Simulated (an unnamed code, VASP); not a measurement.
RuBrF: VASP beside the unnamed code

The input INCAR:

```
SYSTEM = RuBrF
PREC     = Accurate       ! precision mode
ENCUT    = 520            ! plane-wave cutoff, eV
EDIFF    = 1E-6           ! SCF threshold, eV
ISMEAR   = 0              ! smearing method
SIGMA    = 0.01           ! smearing width, eV
LREAL    = .False.        ! projectors in reciprocal space
LASPH    = .True.         ! aspherical terms in the spheres
NELM     = 100            ! most SCF steps
ALGO     = Normal         ! electronic algorithm
ISIF     = 2              ! what is computed and relaxed
LWAVE    = .False.        ! write WAVECAR
LCHARG   = .False.        ! write CHGCAR
LDIPOL   = .True.       
IDIPOL   = 3            
DIPOL    = 0.5 0.5 0.307
GGA      = PE             ! functional
NBANDS   = 21             ! bands
```

File KPOINTS:

```
Automatic mesh
0
Gamma
  12 12 1
  0 0 0
```

File POSCAR:

```
RuBrF
1.0
    3.5455357812      0.0000000000      0.0000000000
   -1.7727678906      3.0705240566      0.0000000000
    0.0000000000      0.0000000000     29.3088474904
Ru F Br
1 1 1
Direct
    0.0000000000      0.0000000000      0.3100824458
    0.3333333333      0.6666666667      0.3436555577
    0.6666666667      0.3333333333      0.2674855284
```

Input for the unnamed code:

```yaml
crystal:
  lattice:
    - [3.5455357812, 0.0, 0.0]
    - [-1.7727678906, 3.0705240566, 0.0]
    - [0.0, 0.0, 29.3088474904]
  atoms:
    - { symbol: Ru, position: [0.0, 0.0, 0.3100824458] }
    - { symbol: F, position: [0.3333333333, 0.6666666667, 0.3436555577] }
    - { symbol: Br, position: [0.6666666667, 0.3333333333, 0.2674855284] }
  periodic: [true, true, false]
kpoints:
  mp_grid: { grid: [12, 12, 1] }
  band_path:
    path:
      - [0.0, 0.0, 0.0]
      - [0.5, 0.0, 0.0]
      - [0.3333333333, 0.3333333333, 0.0]
      - [0.2666666667, 0.2666666667, 0.0]
    npoints: 1
hamiltonian:
  xc: pbe
scf:
  occupations: { method: fixed }
  n_extra_bands: 4
output:
  forces: true
  stress: true
  eigenvalues: true
```

Alike in both runs: task single point; functional PBE; k mesh 12 × 12 × 1; no spin polarisation.

|  | VASP | unnamed code |
| --- | --- | --- |
| version | VASP 6.6.1 | unnamed code |
| potentials or method | VASP PAW PBE potentials, release 64 (Ru_pv, F, Br) | plane waves, PAW |
| plane-wave cutoff (eV) | 520 | 420 |
| occupations | gaussian, width 0.01 eV | fixed |
| valence electrons in the cell | 28 | 30 |

VASP gave:

* gap on the k mesh at the Fermi level (eV): 1.13
* rms of the force components (eV/Å): 0.193

Problem. What did the unnamed code give for the same quantities?

Solution. gap on the k mesh at the Fermi level (eV): 1.14; rms of the force components (eV/Å): 0.202.

Atom by atom the forces differ by 0.012 eV/Å (rms over components). VASP's potentials hold 28 valence electrons a cell and the unnamed code's 30, so a difference there can come from the potentials and not from the codes.

Cost of the runs:

|  | VASP | unnamed code |
| --- | --- | --- |
| wall time | not given | 8.4 s |
| run on | 1 core | 2 threads |
| processor | Intel Xeon Platinum 8259CL (Skylake/Cascade Lake) | Arm Neoverse V1 |
| launch command | `mpirun -np 1 vasp_std > vasp.out` | `dft run input.yaml --threads 2 --pin off --max-ram 2764MiB --backend cpu --events-out ev --progress --plain --runs-dir out` |

Each time is that of a single run on a host shared with other jobs, which can slow it. A time includes anything else that the run computed. The unnamed code was a development build.
